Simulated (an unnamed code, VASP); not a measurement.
Two plane-wave programs on CdSe

```
CELL_PARAMETERS angstrom
4.13863 0.00000 0.00000
-2.06932 3.58416 0.00000
0.00000 0.00000 7.24003
ATOMIC_POSITIONS crystal
Cd 0.33333 0.66667 0.00793
Cd 0.66667 0.33333 0.50793
Se 0.33333 0.66667 0.36807
Se 0.66667 0.33333 0.86807
```

Change from the starting cell: strained cell.

Alike in both runs: functional PBEsol; k mesh 9 × 9 × 4; occupations gaussian, width 0.02 eV; no spin polarisation.

The unnamed code relaxed the structure, and its values are those at the end. VASP's run is a single point on that final structure, the one shown.

|  | VASP | unnamed code |
| --- | --- | --- |
| version | VASP 6.6.1 | unnamed code |
| potentials or method | VASP PAW PBE potentials, release 64 (Cd, Se) | scalar-relativistic, plane waves, PAW |
| plane-wave cutoff (eV) | 500 | 420 |
| valence electrons in the cell | 36 | 72 |

```tsv
	VASP	unnamed code	unnamed code less VASP
gap on the k mesh at the Fermi level (eV)	0.42	0.42	-0.001
least direct gap on the mesh (eV)	0.42	0.42	-0.001
pressure (GPa)	2.9	2.4	-0.40
rms of the force components (eV/Å)	0.004	0.000	-0.0037
```

VASP's potentials were made for PBE, not for PBEsol, and the unnamed code warns of the same on its side. The functional is the same, so the differences come from potentials, cutoffs and numerics. VASP's potentials hold 36 valence electrons a cell and the unnamed code's 72, so a difference there can come from the potentials and not from the codes. The unnamed code's warnings: stress scf threshold loose.

Run times:

- unnamed code: 7.1 s of wall time on 4 threads of an Intel Xeon 6975P-C (Granite Rapids), started by `dft run input.yaml --threads 4 --pin off --max-ram 10240MiB --backend cpu --events-out ev --progress --plain --runs-dir out`.

Each time is that of a single run on a shared host, so it is rough. The unnamed code's time covers its whole relaxation, of 3 steps. The unnamed code was a development build.
